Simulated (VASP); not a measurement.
# Al2Ru (C2) in VASP: single point with PBEsol

Aim: the single point of Al2Ru with PBEsol.

Everything below comes from runs of VASP 6.6.1. Logs are shortened: lines on timing, memory, paths and dates and some standing lists are left out, and cuts for length are marked.

**1. The cell of the first run**

It takes space group C2 (No. 5, monoclinic). The conventional cell has a = 4.701 Å, b = 8.770 Å, c = 4.629 Å, α = 90.00°, β = 120.52°, γ = 90.00°. Within 3.4 Å of Al (site symmetry 1) lie 5 Ru at 2.57 to 2.72 Å and 9 Al at 2.59 to 3.19 Å. Al (site symmetry 1) has 5 Ru at 2.49 to 2.72 Å and 9 Al at 2.59 to 3.19 Å within 3.3 Å. Ru (site symmetry 2) has 10 Al at 2.49 to 2.72 Å and 4 Ru at 3.13 to 3.25 Å within 3.3 Å. Ru (site symmetry 2) has 10 Al at 2.57 to 2.72 Å and 4 Ru at 3.13 to 3.25 Å within 3.4 Å.

**2. Single point, PBEsol (atom 5 (Ru) moved +0.087 Å along Cartesian [0 0 1])**

The input, INCAR:

```
SYSTEM = Al2Ru
ALGO = Normal ; EDIFF = 1E-6
ENCUT = 500 ; GGA = PS
GGA_COMPAT = .FALSE. ; ISIF = 2
ISMEAR = 0 ; LASPH = .TRUE.
LCHARG = .FALSE. ; LREAL = .FALSE.
LWAVE = .FALSE. ; NBANDS = 29
NELM = 120 ; PREC = Accurate
SIGMA = 0.03
```

The input, KPOINTS:

```
k-points
0
G
  10 10 10
  0 0 0
```

The input, POSCAR:

```
Al2Ru
1.0
    0.0000000000      3.9876480409      4.3850793490
    2.3505690921      0.0000000000      4.3850793490
    2.3505690921      3.9876480409      0.0000000000
Al Ru
4 2
Direct
    0.0789481736      0.4210518264      0.0789481736
    0.4210518264      0.0789481736      0.4210518264
    0.1710518264      0.8289481736      0.1710518264
    0.8289481736      0.1710518264      0.8289481736
    0.7599770144      0.7599770144      0.7400229856
    0.5000000000      0.5000000000      0.5000000000
```

Potentials or basis: VASP PAW PBE potentials, release 64 (Al, Ru_pv).

Command:

```sh
$ cat potpaw_PBE.64/Al/POTCAR potpaw_PBE.64/Ru_pv/POTCAR > POTCAR
$ mpirun -np 1 vasp_std > vasp.out
```

OUTCAR:

```text
SYSTEM = Al2Ru
   EDIFF = 1E-6
   ENCUT = 500
   GGA = PS
   ISIF = 2
   ISMEAR = 0
   LASPH = .TRUE.
   LREAL = .FALSE.
   NELM = 120
   PREC = Accurate

 ion  position               nearest neighbor table
   1  0.079  0.421  0.079-   6 2.57   6 2.57   3 2.59   3 2.59   5 2.62   2 2.67   2 2.67   5 2.72
                             5 2.72   2 2.73   4 3.19   4 3.19   4 3.19   4 3.19
   2  0.421  0.079  0.421-   6 2.57   6 2.57   4 2.59   4 2.59   5 2.62   1 2.67   1 2.67   5 2.72
                             5 2.72   1 2.73   3 3.19   3 3.19   3 3.19   3 3.19
   3  0.171  0.829  0.171-   5 2.49   1 2.59   1 2.59   6 2.62   5 2.64   4 2.67   4 2.67   6 2.72
                             6 2.72   4 2.73   2 3.19   2 3.19   2 3.19   2 3.19
   4  0.829  0.171  0.829-   5 2.49   2 2.59   2 2.59   6 2.62   5 2.64   3 2.67   3 2.67   6 2.72
                             6 2.72   3 2.73   1 3.19   1 3.19   1 3.19   1 3.19
   5  0.760  0.760  0.740-   4 2.49   3 2.49   1 2.62   2 2.62   4 2.64   3 2.64   1 2.72   2 2.72
                             2 2.72   1 2.72   6 3.13   6 3.13   6 3.25   6 3.25
   6  0.500  0.500  0.500-   1 2.57   2 2.57   1 2.57   2 2.57   3 2.62   4 2.62   3 2.72   3 2.72
                             4 2.72   4 2.72   5 3.13   5 3.13   5 3.25   5 3.25

  LATTYP: Found a face centered orthorhombic cell.
 ALAT       =     4.7011381842
 B/A-ratio  =     1.6964606802
 C/A-ratio  =     1.8655394405

  Lattice vectors:

 A1 = (   0.0000000000,   3.9876480409,   4.3850793490)
 A2 = (   2.3505690921,   0.0000000000,   4.3850793490)
 A3 = (   2.3505690921,   3.9876480409,   0.0000000000)

Analysis of symmetry for initial positions (statically):
=====================================================================
 Subroutine PRICEL returns:
 Original cell was already a primitive cell.

 Routine SETGRP: Setting up the symmetry group for a
 face centered orthorhombic supercell.

 Subroutine GETGRP returns: Found  2 space group operations
 (whereof  2 operations were pure point group operations)
 out of a pool of  8 trial point group operations.

The static configuration has the point symmetry C_2 .

Analysis of symmetry for dynamics (positions and initial velocities):
=====================================================================
 Subroutine PRICEL returns:
 Original cell was already a primitive cell.

 Routine SETGRP: Setting up the symmetry group for a
 face centered orthorhombic supercell.

 Subroutine GETGRP returns: Found  2 space group operations
 (whereof  2 operations were pure point group operations)
 out of a pool of  8 trial point group operations.

The dynamic configuration has the point symmetry C_2 .

 Subroutine INISYM returns: Found  2 space group operations
 (whereof  2 operations are pure point group operations),
 and found     1 'primitive' translations

----------------------------------------------------------------------------------------

                                     Primitive cell

  volume of cell :      82.2048

  direct lattice vectors                    reciprocal lattice vectors
     0.000000000  3.987648041  4.385079349    -0.212714445  0.125387194  0.114023022
     2.350569092  0.000000000  4.385079349     0.212714445 -0.125387194  0.114023022
     2.350569092  3.987648041  0.000000000     0.212714445  0.125387194 -0.114023022

  length of vectors
     5.927078352  4.975348827  4.628878045     0.271975428  0.271975428  0.271975428

  position of ions in fractional coordinates (direct lattice)
     0.078948174  0.421051826  0.078948174
     0.421051826  0.078948174  0.421051826
     0.171051826  0.828948174  0.171051826
     0.828948174  0.171051826  0.828948174
     0.759977014  0.759977014  0.740022986
     0.500000000  0.500000000  0.500000000

  ion indices of the primitive-cell ions
   primitive index   ion index
                 1           1
                 2           2
                 3           3
                 4           4
                 5           5
                 6           6

----------------------------------------------------------------------------------------

 KPOINTS: k-points

Automatic generation of k-mesh.
 Grid dimensions read from file:
 generate k-points for:   10   10   10

 Generating k-lattice:

  Cartesian coordinates                     Fractional coordinates (reciprocal lattice)
    -0.021271445  0.012538719  0.011402302     0.100000000  0.000000000  0.000000000
     0.021271445 -0.012538719  0.011402302     0.000000000  0.100000000  0.000000000
     0.021271445  0.012538719 -0.011402302     0.000000000  0.000000000  0.100000000

  Length of vectors
     0.027197543  0.027197543  0.027197543

  Shift w.r.t. Gamma in fractional coordinates (k-lattice)
     0.000000000  0.000000000  0.000000000

 Subroutine IBZKPT returns following result:
 ===========================================

 Found    282 irreducible k-points:

 Following reciprocal coordinates:
            Coordinates               Weight
  0.000000  0.000000  0.000000      1.000000
  0.100000 -0.000000 -0.000000      4.000000
 -0.100000 -0.100000 -0.100000      4.000000
  0.200000 -0.000000 -0.000000      4.000000
 -0.200000 -0.200000 -0.200000      4.000000
  0.300000 -0.000000 -0.000000      4.000000
[... 16 lines left out ...]
 -0.300000  0.100000  0.000000      4.000000
  0.300000  0.300000  0.400000      4.000000
 [... further k-points ...]
   k-points           NKPTS =    282   k-points in BZ     NKDIM =    282   number of bands    NBANDS=     29
   number of dos      NEDOS =    301   number of ions     NIONS =      6
   total plane-waves  NPLWV =  62208
   dimension x,y,z NGX =    48 NGY =   36 NGZ =   36
   dimension x,y,z NGXF=    96 NGYF=   72 NGZF=   72
   ions per type =               4   2
   NGX,Y,Z   is equivalent  to a cutoff of  13.46, 12.03, 12.93 a.u.
   NGXF,Y,Z  is equivalent  to a cutoff of  26.93, 24.06, 25.86 a.u.
 SYSTEM =  Al2Ru
   PREC   = accura    normal or accurate (medium, high low for compatibility)
   ISTART =      0    job   : 0-new  1-cont  2-samecut
   ICHARG =      2    charge: 1-file 2-atom 10-const
   ISPIN  =      1    spin polarized calculation?
   LNONCOLLINEAR =      F non collinear calculations
   LSORBIT =      F    spin-orbit coupling
   LASPH  =      T    aspherical Exc in radial PAW
   ENCUT  =  500.0 eV  36.75 Ry    6.06 a.u.  10.81  9.07  8.44*2*pi/ulx,y,z
   NELM   =    120;   NELMIN=  2; NELMDL= -5     # of ELM steps
   EDIFF  = 0.1E-05   stopping-criterion for ELM
   LREAL  =      F    real-space projection
   EDIFFG = 0.1E-04   stopping-criterion for IOM
   NSW    =      0    number of steps for IOM
   IBRION =     -1    ionic relax: 0-MD 1-quasi-New 2-CG
   NFREE  =      0    steps in history (QN), initial steepest desc. (CG)
   ISIF   =      2    stress and relaxation
   ISYM   =      2    0-nonsym 1-usesym 2-fastsym
   POTIM  = 0.5000    time-step for ionic-motion
   TEBEG  =    0.0;   TEEND  =   0.0 temperature during run
   PSTRESS=    0.0 pullay stress
   NELECT =      40.0000    total number of electrons
   NUPDOWN=      -1.0000    fix difference up-down
   EMIN   =  10.00;   EMAX   =-10.00  energy-range for DOS
   EFERMI =   0.00;   METHOD = LEGACY
   ISMEAR =     0;   SIGMA  =   0.03  broadening in eV -4-tet -1-fermi 0-gaus
   EFERMI_NEDOS =   21; number of points for ismear=-14 and -15
   IALGO  =     38    algorithm
   IMIX   =      4    mixing-type and parameters
     AMIX     =   0.40;   BMIX     =  1.00
     AMIX_MAG =   1.60;   BMIX_MAG =  1.00
  volume/ion in A,a.u.               =      13.70        92.46
  Fermi-wavevector in a.u.,A,eV,Ry     =   1.287644  2.433294 22.558820  1.658026
  Thomas-Fermi vector in A             =   2.419646
   LORBIT       =      0    0 simple, 1 ext, 2 COOP (PROOUT), +10 PAW based schemes
   GGA     = PS    functional components
   LHFCALC =     F    Hartree Fock is set to
   AEXX    =    0.0000 exact exchange contribution
   IVDW    =     0    specifies the selected vdW correction
   LEPSILON=     F    determine dielectric tensor
   LRPA    =     F    only Hartree local field effects (RPA)
 non-spin polarized calculation
 Gauss-broadening in eV      SIGMA  =   0.03
  energy-cutoff  :      500.00
  volume of cell :       82.20
 maximum number of plane-waves:      2130
 NGX is ok and might be reduce to    48
   NGX = 21   NGY = 19   NGZ = 17

 number of electron      40.0000001 magnetization

 Free energy of the ion-electron system (eV)
  ---------------------------------------------------
  ext. energy  EPLUGINS =         0.00000000
  ---------------------------------------------------
  free energy    TOTEN  =       -40.76867178 eV

  energy without entropy =      -40.76863351  energy(sigma->0) =      -40.76865265

 E-fermi :  10.6500     XC(G=0): -12.0193

 val. band max:       10.6405510955   @ k =   0.0000   0.0000   0.0000
 cond. band min:      10.6718442744   @ k =  -0.1000   0.3000   0.2000
 fundamental gap:      0.0312931790
 Fermi energy:        10.6500033821

 k-point     1 :       0.0000    0.0000    0.0000
  band No.  band energies     occupation
      1     -32.0352      2.00000
      2     -31.9503      2.00000
      3     -31.9475      2.00000
      4     -31.8974      2.00000
      5     -31.8918      2.00000
      6     -31.8713      2.00000
[... 21 lines left out ...]
     28      14.5969      0.00000
     29      15.2674      0.00000

 k-point     2 :       0.1000   -0.0000   -0.0000
  band No.  band energies     occupation
      1     -32.0342      2.00000
      2     -31.9588      2.00000
      3     -31.9401      2.00000
      4     -31.8982      2.00000
      5     -31.8908      2.00000
      6     -31.8720      2.00000
[... 21 lines left out ...]
     28      15.1805      0.00000
     29      15.6714      0.00000

 k-point     3 :      -0.1000   -0.1000   -0.1000
  band No.  band energies     occupation
      1     -32.0342      2.00000
      2     -31.9551      2.00000
      3     -31.9439      2.00000
      4     -31.8983      2.00000
      5     -31.8916      2.00000
      6     -31.8711      2.00000
[... 21 lines left out ...]
     28      15.2015      0.00000
     29      15.6377      0.00000

 k-point     4 :       0.2000   -0.0000   -0.0000
  band No.  band energies     occupation
      1     -32.0314      2.00000
      2     -31.9688      2.00000
      3     -31.9333      2.00000
      4     -31.8988      2.00000
      5     -31.8890      2.00000
      6     -31.8740      2.00000
[... 21 lines left out ...]
     28      16.0962      0.00000
     29      16.4402      0.00000

 k-point     5 :      -0.2000   -0.2000   -0.2000
  band No.  band energies     occupation
      1     -32.0313      2.00000
      2     -31.9616      2.00000
      3     -31.9407      2.00000
      4     -31.9002      2.00000
      5     -31.8910      2.00000
      6     -31.8705      2.00000
[... 21 lines left out ...]
     28      16.0809      0.00000
     29      16.3713      0.00000
[... 510 lines left out ...]
     28      17.2679      0.00000
     29      17.5316      0.00000

 k-point    22 :       0.4000    0.4000    0.5000
  band No.  band energies     occupation
      1     -32.0221      2.00000
      2     -31.9759      2.00000
      3     -31.9374      2.00000
      4     -31.9049      2.00000
      5     -31.8886      2.00000
      6     -31.8697      2.00000
[... 21 lines left out ...]
     28      17.2095      0.00000
     29      17.3931      0.00000

 k-point    23 :      -0.3000    0.1000    0.0000
  band No.  band energies     occupation
      1     -32.0257      2.00000
      2     -31.9842      2.00000
      3     -31.9262      2.00000
      4     -31.8928      2.00000
      5     -31.8880      2.00000
      6     -31.8809      2.00000
[... 21 lines left out ...]
     28      17.1560      0.00000
     29      18.0055      0.00000

 k-point    24 :       0.3000    0.3000    0.4000
  band No.  band energies     occupation
      1     -32.0258      2.00000
      2     -31.9724      2.00000
      3     -31.9368      2.00000
      4     -31.9022      2.00000
      5     -31.8905      2.00000
      6     -31.8702      2.00000
[... 21 lines left out ...]
     28      16.9937      0.00000
     29      18.0260      0.00000

 [... further k-points ...]

------------------------ aborting loop because EDIFF is reached ----------------------------------------

  FORCE on cell =-STRESS in cart. coord.  units (eV):
  Direction    XX          YY          ZZ          XY          YZ          ZX
  --------------------------------------------------------------------------------------
  -------------------------------------------------------------------------------------
  Total        0.1734783      0.1408264      0.3675329      0.0068759      0.0000000      0.0000000
  in kB        3.3811032      2.7447164      7.1632394      0.1340127      0.0000000      0.0000000
  external PRESSURE =       4.4296863 kB  Pullay stress =       0.0000000 kB

 VOLUME and BASIS-vectors are now :
 -----------------------------------------------------------------------------
  energy-cutoff  :      500.00
  volume of cell :       82.20
      direct lattice vectors                 reciprocal lattice vectors
     0.000000000  3.987648041  4.385079349    -0.212714445  0.125387194  0.114023022
     2.350569092  0.000000000  4.385079349     0.212714445 -0.125387194  0.114023022
     2.350569092  3.987648041  0.000000000     0.212714445  0.125387194 -0.114023022

 POSITION                                       TOTAL-FORCE (eV/Angst)
 -----------------------------------------------------------------------------------
      1.17528      0.62964      2.19254        -0.032283     -0.004767      0.106900
      1.17528      3.35801      2.19254         0.032283      0.004767      0.106900
      2.35057      1.36419      4.38508        -0.186162     -0.022445      0.382343
      2.35057      6.61111      4.38508         0.186162      0.022445      0.382343
      3.52585      5.98147      6.66512         0.000000     -0.000000     -1.422491
      2.35057      3.98765      4.38508         0.000000     -0.000000      0.444004
 -----------------------------------------------------------------------------------
    total drift:                               -0.000002     -0.000008     -0.000188

  FREE ENERGIE OF THE ION-ELECTRON SYSTEM (eV)
  ---------------------------------------------------
  free  energy   TOTEN  =       -40.7686717840 eV

  energy  without entropy=      -40.7686335135  energy(sigma->0) =      -40.76865265
```

Run time: 18 min. Hardware: 1 thread of Intel Xeon 8259CL, shared host; peak memory 0.62 GiB.

What came out:

```
Free energy   : -40.7687 eV
Pressure      : 0.4 GPa
Largest force : 1.422 eV/Å
```

Forces in eV/Å, atoms in the order of the input:
```
Al  -0.032 -0.005  0.107
Al   0.032  0.005  0.107
Al  -0.186 -0.022  0.382
Al   0.186  0.022  0.382
Ru   0.000  0.000 -1.422
Ru   0.000  0.000  0.444
```

Caveat: the cell differs from its parent crystal (atom 5 (Ru) moved +0.087 Å along Cartesian [0 0 1]); the PAW data sets were made with another functional, which shifts forces and pressure a little.
